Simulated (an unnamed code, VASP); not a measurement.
## BaTiO3: VASP beside the unnamed code

INCAR

```
SYSTEM = BaTiO3
PREC = Accurate
ENCUT = 1340
EDIFF = 1E-6
ISMEAR = 0
SIGMA = 0.05
LREAL = .False.
LASPH = .True.
NELM = 120
ALGO = Normal
ISIF = 2
LWAVE = .False.
LCHARG = .True.
GGA = PE
LELF = .True.
LVHAR = .True.
NBANDS = 28
GGA_COMPAT = .False.
```

KPOINTS

```
Automatic mesh
0
Gamma
  8 8 8
  0 0 0
```

Contents of POSCAR:

```
BaTiO3
1.0
    4.0192501416      0.0000000000      0.0000000000
    0.0000000000      4.0192501416      0.0000000000
    0.0000000000      0.0000000000      4.0192501416
Ba Ti O
1 1 3
Direct
    0.5000000000      0.5175930026      0.5175930026
    0.0000000000      0.0000000000      0.0000000000
    0.5000000000      0.0000000000      0.0000000000
    0.0000000000      0.5000000000      0.0000000000
    0.0000000000      0.0000000000      0.5000000000
```

Input for the unnamed code:

```yaml
crystal:
  lattice:
    - [4.0192501416, 0.0, 0.0]
    - [0.0, 4.0192501416, 0.0]
    - [0.0, 0.0, 4.0192501416]
  atoms:
    - { symbol: Ba, position: [0.5, 0.5175930026, 0.5175930026] }
    - { symbol: Ti, position: [0.0, 0.0, 0.0] }
    - { symbol: O, position: [0.5, 0.0, 0.0] }
    - { symbol: O, position: [0.0, 0.5, 0.0] }
    - { symbol: O, position: [0.0, 0.0, 0.5] }
basis:
  ecutwfc: 420
kpoints:
  mp_grid: { grid: [8, 8, 8] }
hamiltonian:
  xc: pbe
scf:
  occupations: { method: gaussian, width: 0.05 }
output:
  forces: true
  stress: true
  eigenvalues: true
```

Alike in both runs: task single point; functional PBE; k mesh 8 × 8 × 8; occupations gaussian, width 0.05 eV; no spin polarisation.

|  | VASP | unnamed code |
| --- | --- | --- |
| version | VASP 6.6.1 | unnamed code |
| potentials or method | VASP PAW PBE potentials, release 64 (Ba_sv, Ti_sv, O_h) | scalar-relativistic, plane waves, PAW |
| plane-wave cutoff (eV) | 1340 | 420 |
| valence electrons in the cell | 40 | 40 |

The unnamed code gave:

| Property | Result |
| --- | --- |
| gap on the k mesh at the Fermi level (eV) | 1.78 |
| least direct gap on the mesh (eV) | 1.90 |
| pressure (GPa) | 0.3 |
| traceless stress, the component that is largest in VASP (GPa) | 0.27 |
| rms of the force components (eV/Å) | 0.175 |

Question: What did VASP give for the same quantities?

Answer: gap on the k mesh at the Fermi level (eV): 1.72; least direct gap on the mesh (eV): 1.87; pressure (GPa): 1.9; traceless stress, the component that is largest in VASP (GPa): 0.30; rms of the force components (eV/Å): 0.192.

Atom by atom the forces differ by 0.021 eV/Å (rms over components). With one functional, cell and mesh, what is left measures potentials, basis and numerics.

Spin-orbit coupling is off throughout.

Run times:

|  | VASP | unnamed code |
| --- | --- | --- |
| wall time | not given | 19 s |
| run on | 1 core | 1 thread |
| processor | AMD EPYC 9R45 (Zen 5) | Arm Neoverse V2 |
| launch command | `mpirun -np 1 vasp_std > vasp.out` | `dft run input.yaml --threads 1 --pin off --max-ram 2560MiB --backend cpu --events-out ev --progress --plain --runs-dir out` |

Each time is that of a single run on a host shared with other jobs, which can slow it. A run may also have computed things that aren't shown. The unnamed code was a development build. These times show the scale of the cost.
